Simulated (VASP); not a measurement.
# AlN (F-43m) in VASP: a series of runs, part 2 of 2

VASP 6.6.1. The steps go on from the part before.

### 3 Single point, LDA

This run uses another cell than the first one, of 10.23 Å³/atom.

INCAR reads:

```
SYSTEM = AlN
PREC = Accurate
ENCUT = 600
EDIFF = 1E-6
ISMEAR = 0
SIGMA = 0.02
LREAL = .False.
LASPH = .True.
NELM = 120
ALGO = Normal
ISIF = 2
LWAVE = .False.
LCHARG = .False.
GGA = CA
NBANDS = 11
GGA_COMPAT = .False.
```

KPOINTS reads:

```
Automatic mesh
0
Gamma
  10 10 10
  0 0 0
```

POSCAR reads:

```
AlN
1.0
    0.0000000000      2.1711439524      2.1711439524
    2.1711439524      0.0000000000      2.1711439524
    2.1711439524      2.1711439524      0.0000000000
Al N
1 1
Direct
    0.0000000000      0.0000000000      0.0000000000
    0.7500000000      0.7500000000      0.7500000000
```

Potentials or basis: VASP PAW LDA potentials, release 64 (Al, N).

Started as:

```bash
$ cat potpaw_LDA.64/Al/POTCAR potpaw_LDA.64/N/POTCAR > POTCAR
$ mpirun -np 1 vasp_std > vasp.out
```

OUTCAR:

```text
SYSTEM = AlN
   PREC = Accurate
   ENCUT = 600
   EDIFF = 1E-6
   ISMEAR = 0
   LREAL = .False.
   LASPH = .True.
   NELM = 120
   ISIF = 2
   GGA = CA

 ion  position               nearest neighbor table
   1  0.000  0.000  0.000-   2 1.88   2 1.88   2 1.88   2 1.88
   2  0.750  0.750  0.750-   1 1.88   1 1.88   1 1.88   1 1.88

  LATTYP: Found a face centered cubic cell.
 ALAT       =     4.3422879048

  Lattice vectors:

 A1 = (   0.0000000000,   2.1711439524,   2.1711439524)
 A2 = (   2.1711439524,   0.0000000000,   2.1711439524)
 A3 = (   2.1711439524,   2.1711439524,   0.0000000000)

Analysis of symmetry for initial positions (statically):
=====================================================================
 Subroutine PRICEL returns:
 Original cell was already a primitive cell.

 Routine SETGRP: Setting up the symmetry group for a
 face centered cubic supercell.

 Subroutine GETGRP returns: Found 24 space group operations
 (whereof 24 operations were pure point group operations)
 out of a pool of 48 trial point group operations.

The static configuration has the point symmetry T_d .

Analysis of symmetry for dynamics (positions and initial velocities):
=====================================================================
 Subroutine PRICEL returns:
 Original cell was already a primitive cell.

 Routine SETGRP: Setting up the symmetry group for a
 face centered cubic supercell.

 Subroutine GETGRP returns: Found 24 space group operations
 (whereof 24 operations were pure point group operations)
 out of a pool of 48 trial point group operations.

The dynamic configuration has the point symmetry T_d .

 Subroutine INISYM returns: Found 24 space group operations
 (whereof 24 operations are pure point group operations),
 and found     1 'primitive' translations

----------------------------------------------------------------------------------------

                                     Primitive cell

  volume of cell :      20.4690

[... 112 lines left out ...]
   LORBIT       =      0    0 simple, 1 ext, 2 COOP (PROOUT), +10 PAW based schemes
   GGA     = CA    functional components
   LHFCALC =     F    Hartree Fock is set to
   AEXX    =    0.0000 exact exchange contribution
   IVDW    =     0    specifies the selected vdW correction
   LEPSILON=     F    determine dielectric tensor
   LRPA    =     F    only Hartree local field effects (RPA)
 non-spin polarized calculation
 Gauss-broadening in eV      SIGMA  =   0.02
  energy-cutoff  :      600.00
  volume of cell :       20.47
 maximum number of plane-waves:       701
 NGX is ok and might be reduce to    28

 number of electron       8.0000000 magnetization

 Free energy of the ion-electron system (eV)
  ---------------------------------------------------
  ext. energy  EPLUGINS =         0.00000000
  ---------------------------------------------------
  free energy    TOTEN  =       -16.37603140 eV

  energy without entropy =      -16.37603140  energy(sigma->0) =      -16.37603140

 E-fermi :   5.9602     XC(G=0): -11.3436

 val. band max:        5.8765461959   @ k =   0.0000   0.0000   0.0000
 cond. band min:       9.1074237585   @ k =   0.5000   0.5000   0.0000
 fundamental gap:      3.2308775625
 Fermi energy:         5.9602041118

 k-point     1 :       0.0000    0.0000    0.0000
  band No.  band energies     occupation
      1      -9.0509      2.00000
      2       5.8765      2.00000
      3       5.8765      2.00000
      4       5.8765      2.00000
      5      10.2700      0.00000
      6      18.3847      0.00000
      7      18.3847      0.00000
      8      18.3847      0.00000
      9      23.5407      0.00000
     10      23.5407      0.00000
     11      24.9597      0.00000
[... 309 lines left out ...]
 k-point    24 :       0.4000    0.3000    0.0000
  band No.  band energies     occupation
      1      -6.9333      2.00000
      2       1.6737      2.00000
      3       4.1343      2.00000
      4       4.4427      2.00000
      5      10.7390      0.00000
      6      15.3292      0.00000
      7      18.1859      0.00000
      8      20.4361      0.00000
      9      20.9518      0.00000
     10      27.1691      0.00000
     11      29.5805      0.00000

 [... further k-points ...]
[... 5 lines left out ...]
  --------------------------------------------------------------------------------------
  -------------------------------------------------------------------------------------
  Total        0.0692604      0.0692604      0.0692604      0.0000000     -0.0000000      0.0000000
  in kB        5.4212514      5.4212514      5.4212514      0.0000000     -0.0000000      0.0000000
  external PRESSURE =       5.4212514 kB  Pullay stress =       0.0000000 kB

 VOLUME and BASIS-vectors are now :
 -----------------------------------------------------------------------------
  energy-cutoff  :      600.00
  volume of cell :       20.47
      direct lattice vectors                 reciprocal lattice vectors
     0.000000000  2.171143952  2.171143952    -0.230293343  0.230293343  0.230293343
     2.171143952  0.000000000  2.171143952     0.230293343 -0.230293343  0.230293343
     2.171143952  2.171143952  0.000000000     0.230293343  0.230293343 -0.230293343

 POSITION                                       TOTAL-FORCE (eV/Angst)
 -----------------------------------------------------------------------------------
      0.00000      0.00000      0.00000        -0.000000     -0.000000      0.000000
      3.25672      3.25672      3.25672         0.000000      0.000000     -0.000000
 -----------------------------------------------------------------------------------
    total drift:                                0.000000      0.000000      0.000000

  FREE ENERGIE OF THE ION-ELECTRON SYSTEM (eV)
  ---------------------------------------------------
  free  energy   TOTEN  =       -16.3760314017 eV

  energy  without entropy=      -16.3760314017  energy(sigma->0) =      -16.37603140
```

OSZICAR:

```text
N       E                     dE             d eps       ncg     rms          rms(c)
DAV:   1     0.113040489314E+02    0.11304E+02   -0.42070E+03  1058   0.690E+02
DAV:   2    -0.180451200661E+02   -0.29349E+02   -0.28112E+02  1218   0.136E+02
DAV:   3    -0.189388870798E+02   -0.89377E+00   -0.89245E+00  1270   0.217E+01
DAV:   4    -0.189428451987E+02   -0.39581E-02   -0.39579E-02  1175   0.174E+00
DAV:   5    -0.189428790281E+02   -0.33829E-04   -0.33829E-04  1241   0.152E-01    0.874E+00
DAV:   6    -0.164488105603E+02    0.24941E+01   -0.12719E+01  1163   0.176E+01    0.295E+00
DAV:   7    -0.164054347123E+02    0.43376E-01   -0.11595E-01  1205   0.269E+00    0.196E+00
DAV:   8    -0.163766773126E+02    0.28757E-01   -0.31913E-02  1184   0.160E+00    0.411E-01
DAV:   9    -0.163760197604E+02    0.65755E-03   -0.22993E-03  1211   0.293E-01    0.188E-01
DAV:  10    -0.163760352535E+02   -0.15493E-04   -0.13050E-04  1154   0.811E-02    0.540E-02
DAV:  11    -0.163760314378E+02    0.38157E-05   -0.35661E-06  1211   0.156E-02    0.103E-02
DAV:  12    -0.163760314017E+02    0.36162E-07   -0.77170E-08   661   0.212E-03
   1 F= -.16376031E+02 E0= -.16376031E+02  d E =-.854326E-12
```

stdout:

```text
POSCAR found type information on POSCAR AlN
 POSCAR found :  2 types and       2 ions
 scaLAPACK will be used
 LDA part: xc-table for (Slater(with rela. corr.)+CA(PZ))
 , standard interpolation
 POSCAR, INCAR and KPOINTS ok, starting setup
 FFT: planning ... GRIDC
 FFT: planning ... GRID_SOFT
 FFT: planning ... GRID
 WAVECAR not read
 entering main loop
```

Wall time 6.9 s (1 thread of Intel Xeon 8481C, shared host); peak memory 0.14 GiB.

What came out:

| Item | Value |
| --- | --- |
| Free energy | -16.3760 eV |
| Pressure | 0.5 GPa |
| Band gap on the k mesh | 3.23 eV (least direct gap 4.39 eV) |

Levels at points of the mesh, in eV from the valence-band top:
| k point | band 1 | band 2 | band 3 | band 4 | band 5 | band 6 | band 7 | band 8 | band 9 |
| --- | --- | --- | --- | --- | --- | --- | --- | --- | --- |
| (0.00, 0.00, 0.00) | -14.93 | 0.00 | 0.00 | 0.00 | 4.39 | 12.51 | 12.51 | 12.51 | 17.66 |
| (0.50, 0.00, 0.00) | -12.75 | -5.98 | -0.49 | -0.49 | 7.43 | 9.89 | 11.07 | 11.07 | 17.97 |
| (0.50, 0.50, 0.00) | -12.08 | -5.01 | -1.81 | -1.81 | 3.23 | 8.52 | 13.99 | 15.71 | 15.71 |

A k mesh can miss the band edges.

### 4 Single point, LDA

INCAR reads:

```
SYSTEM = AlN
ALGO = Normal ; EDIFF = 1E-6
ENCUT = 600 ; GGA = CA
GGA_COMPAT = .False. ; ISIF = 2
ISMEAR = 0 ; LASPH = .True.
LCHARG = .False. ; LREAL = .False.
LWAVE = .False. ; NBANDS = 11
NELM = 120 ; PREC = Accurate
SIGMA = 0.1
```

KPOINTS reads:

```
k-points
0
Gamma
  8 8 8
  0 0 0
```

POSCAR reads:

```
AlN
1.0
    0.0000000000      2.1839935596      2.1839935596
    2.1839935596      0.0000000000      2.1839935596
    2.1839935596      2.1839935596      0.0000000000
Al N
1 1
Direct
    0.0000000000      0.0000000000      0.0000000000
    0.7500000000      0.7500000000      0.7500000000
```

Started as:

```bash
$ cat potpaw_LDA.64/Al/POTCAR potpaw_LDA.64/N/POTCAR > POTCAR
$ mpirun -np 1 vasp_std > vasp.out
```

It took 4.8 s on 1 thread of Intel Xeon 8481C, shared host; peak memory 0.14 GiB.

It converged, with:

```
Free energy            : -16.3733 eV
Pressure               : -3.1 GPa
Band gap on the k mesh : 3.22 eV (least direct gap 4.23 eV)
```

Levels at points of the mesh, in eV from the valence-band top:
| k point | band 1 | band 2 | band 3 | band 4 | band 5 | band 6 | band 7 | band 8 | band 9 |
| --- | --- | --- | --- | --- | --- | --- | --- | --- | --- |
| (0.00, 0.00, 0.00) | -14.82 | 0.00 | 0.00 | 0.00 | 4.23 | 12.33 | 12.33 | 12.33 | 17.52 |
| (0.50, 0.00, 0.00) | -12.70 | -5.91 | -0.49 | -0.49 | 7.27 | 9.77 | 10.96 | 10.96 | 17.74 |
| (0.50, 0.50, 0.00) | -12.04 | -4.96 | -1.79 | -1.79 | 3.22 | 8.41 | 13.75 | 15.49 | 15.49 |

Caveat: the cell stands under tension. A k mesh can miss the band edges.

### 5 Summary

```tsv
task	cell	k mesh	smearing	gap on the mesh (eV)	pressure (GPa)
relaxation of cell and atoms	relaxed from a = 3.089 Å, angles 60.0°, 2 atoms	10 × 10 × 10	gaussian 0.02 eV	3.23	0.0
single point	a = 3.070 Å, angles 60.0°, 2 atoms	10 × 10 × 10	gaussian 0.02 eV	3.23	0.5
single point	a = 3.089 Å, angles 60.0°, 2 atoms	8 × 8 × 8	gaussian 0.1 eV	3.22	-3.1
```

Alike in all rows: level LDA; potentials or basis VASP PAW LDA potentials, release 64 (Al, N); no spin polarisation; cutoff (eV) 600.

Caveats: the cell stands under tension (at least some runs).

Total energies depend on the potentials used, so only differences within one code and one set of settings carry meaning.
